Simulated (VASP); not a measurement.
Input of a VASP 6.6.1 run:

INCAR

```
SYSTEM = MgMo
PREC     = Accurate       ! precision mode
ENCUT    = 520            ! plane-wave cutoff, eV
EDIFF    = 1E-8           ! SCF threshold, eV
ISMEAR   = -1             ! smearing method
SIGMA    = 0.03           ! smearing width, eV
LREAL    = .FALSE.        ! projectors in reciprocal space
LASPH    = .TRUE.         ! aspherical terms in the spheres
NELM     = 60             ! most SCF steps
ALGO     = Normal         ! electronic algorithm
ISIF     = 2              ! what is computed and relaxed
LWAVE    = .FALSE.        ! write WAVECAR
LCHARG   = .FALSE.        ! write CHGCAR
GGA      = PS             ! functional
LEFG     = .TRUE.       
NBANDS   = 15             ! bands
```

Contents of KPOINTS:

```
regular mesh
0
G
  13 13 13
  0 0 0
```

Contents of POSCAR:

```
MgMo
1.0
    1.4217923006     -0.8208721674      4.9245125883
    0.0000000000      1.6417443350      4.9245125883
   -1.4217923006     -0.8208721674      4.9245125883
Mg Mo
1 1
Direct
    0.0000000000      0.0000000000      0.0000000000
    0.5000000000      0.5000000000      0.5000000000
```

Potentials or basis: VASP PAW PBE potentials, release 64 (Mg, Mo_sv).

Launch:

```console
$ cat potpaw_PBE.64/Mg/POTCAR potpaw_PBE.64/Mo_sv/POTCAR > POTCAR
$ mpirun -np 1 vasp_std > vasp.out
```

(1) What does it give for the pressure?

(2) Estimate the band gap on the k mesh.

Results:

(1) -3.4 GPa.

(2) zero (bands 8 and 9 overlap by 1.57 eV).

Caveat: the cell stands under tension; without QUAD_EFG the Cq values of the log hold for a quadrupole moment of 1 mb, not for the nuclei; the PAW data sets were made with another functional, which shifts forces and pressure a little.

Timing: the VASP run behind this (2 atoms in its input) took 3.9 min on one MPI rank of Intel Xeon Platinum 8259CL (Skylake/Cascade Lake). The host was shared, so the time is rough.
